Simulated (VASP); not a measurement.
Set up this calculation in VASP 6.6.1, as the native input.

```
Task                   : relaxation of cell and atoms
Functional             : PBE
Potentials or basis    : VASP PAW PBE potentials, release 64 (Co, Si)
Cutoff                 : 600 eV
k mesh                 : 13 × 13 × 13
Occupations            : fermi-dirac, width 0.05 eV
Spin                   : no spin polarisation
Target pressure        : -0.00054 GPa
Dipole correction      : no
Further INCAR settings : ALGO = Normal; EDIFF = 1e-06; IBRION = 2; EDIFFG = -0.005; NSW = 32; ISIF = 3
```

The structure of CoSi (zincblende type) lies in POSCAR:

```
CoSi
1.0
    0.0000000000      2.5436195725      2.5436195725
    2.5436195725      0.0000000000      2.5436195725
    2.5436195725      2.5436195725      0.0000000000
Co Si
1 1
Direct
    0.0000000000      0.0000000000      0.0000000000
    0.2500000000      0.2500000000      0.2500000000
```

One way to write it, as run:

INCAR

```
SYSTEM = CoSi
ALGO = Normal
EDIFF = 1E-6
EDIFFG = -0.005
ENCUT = 600
GGA = PE
IBRION = 2
ISIF = 3
ISMEAR = -1
LASPH = .True.
LCHARG = .False.
LREAL = .False.
LWAVE = .False.
NELM = 80
NSW = 32
PREC = Accurate
PSTRESS = -0.0054
SIGMA = 0.05
```

KPOINTS

```
k-points
0
Gamma
  13 13 13
  0 0 0
```

Potentials or basis: VASP PAW PBE potentials, release 64 (Co, Si).

Command:

```sh
$ cat potpaw_PBE.64/Co/POTCAR potpaw_PBE.64/Si/POTCAR > POTCAR
$ mpirun -np 1 vasp_std > vasp.out
```

It gave:

- Relaxed volume: 16.44 Å³/atom
- Relaxed cell: a = 3.596 Å, b = 3.596 Å, c = 3.596 Å, α = 60.00°, β = 60.00°, γ = 60.00°
- Space group after relaxing (to 0.1 Å): F-43m (No. 216)
- Energy change on relaxing (the run minimises the enthalpy): +0.0 meV/atom
- Ionic steps: 2
- Pressure after relaxing: 0.0 GPa
- Band gap on the k mesh: zero (an odd number of electrons rules out a gap without spin polarisation)

Caveat: the cell is relaxed towards a set pressure, so the run minimises the enthalpy, not the energy; the run has no spin polarisation.

It took 99 s on 1 thread of AMD EPYC 7R13 (shared host), peak memory 0.17 GiB.
